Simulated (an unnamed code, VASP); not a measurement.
# One calculation of Bi2Te3, two programs

Contents of INCAR:

```
SYSTEM = Bi2Te3
PREC     = Accurate       ! precision mode
ENCUT    = 520            ! plane-wave cutoff, eV
EDIFF    = 1E-6           ! SCF threshold, eV
ISMEAR   = -1             ! smearing method
SIGMA    = 0.08           ! smearing width, eV
LREAL    = .FALSE.        ! projectors in reciprocal space
LASPH    = .TRUE.         ! aspherical terms in the spheres
NELM     = 60             ! most SCF steps
ALGO     = Normal         ! electronic algorithm
ISIF     = 2              ! what is computed and relaxed
LWAVE    = .FALSE.        ! write WAVECAR
LCHARG   = .FALSE.        ! write CHGCAR
GGA      = PS             ! functional
NBANDS   = 32             ! bands
```

KPOINTS

```
Automatic mesh
0
G
  7 7 7
  0 0 0
```

File POSCAR:

```
Bi2Te3
1.0
    2.2149305640      1.2787907573     10.1656700000
   -2.2149305640      1.2787907573     10.1656700000
    0.0000000000     -2.5575815146     10.1656700000
Bi Te
2 3
Direct
    0.4000000000      0.4000000000      0.4000000000
    0.6000000000      0.6000000000      0.6000000000
    0.0000000000      0.0000000000      0.0000000000
    0.2095000000      0.2095000000      0.2095000000
    0.7905000000      0.7905000000      0.7905000000
```

Input for the unnamed code:

```yaml
crystal:
  lattice:
    - [2.214930564, 1.2787907573, 10.16567]
    - [-2.214930564, 1.2787907573, 10.16567]
    - [0.0, -2.5575815146, 10.16567]
  atoms:
    - { symbol: Bi, position: [0.4, 0.4, 0.4] }
    - { symbol: Bi, position: [0.6, 0.6, 0.6] }
    - { symbol: Te, position: [0.0, 0.0, 0.0] }
    - { symbol: Te, position: [0.2095, 0.2095, 0.2095] }
    - { symbol: Te, position: [0.7905, 0.7905, 0.7905] }
kpoints:
  mp_grid: { grid: [7, 7, 7] }
  band_path:
    path:
      - [0.0, 0.0, 0.0]
      - [0.5, 0.5, 0.5]
      - [0.8227837404, 0.1772162596, 0.5]
      - [0.5, -0.1772162596, 0.1772162596]
      - [0.5, 0.0, 0.0]
      - [0.0, 0.0, 0.0]
      - [0.3386081298, -0.3386081298, 0.0]
      - [0.6613918702, 0.0, 0.3386081298]
      - [0.5, 0.0, 0.5]
    npoints: 5
scf:
  occupations: { method: fermi_dirac, width: 0.08 }
hamiltonian:
  xc: pbesol
  pseudopotentials: { kind: all_electron, lapw: { basis_error: 0.001 } }
output:
  forces: true
  stress: true
  eigenvalues: true
```

Change from the starting cell: equal xx and yy strain of +1 %.

Alike in both runs: task single point; functional PBEsol; k mesh 7 × 7 × 7; occupations fermi-dirac, width 0.08 eV; no spin polarisation.

```csv
,VASP,unnamed code
version,VASP 6.6.1,unnamed code
potentials or method,"VASP PAW PBE potentials, release 64 (Bi_d, Te), cutoff 520 eV","all-electron LAPW, scalar-relativistic"
```

```csv
,VASP,unnamed code,unnamed code less VASP
pressure (GPa),-1.5,-1.5,+0.01
rms of the force components (eV/Å),0.076,0.082,+0.0061
```

VASP's potentials were made for PBE, not for PBEsol. Atom by atom the forces differ by 0.006 eV/Å (rms over components). The unnamed code ran all-electron here, and VASP with PAW potentials.

Neither program's run includes spin-orbit coupling.

How long it took:

- unnamed code: 87 s of wall time on 2 threads of an Arm Neoverse V1, started by `dft run input.yaml --threads 2 --pin off --max-ram 8192MiB --backend cpu --events-out ev --progress --plain --runs-dir out`.

Each run was timed once on a host shared with other jobs, which can slow it. A time includes anything else that the run computed. The unnamed code was a development build.
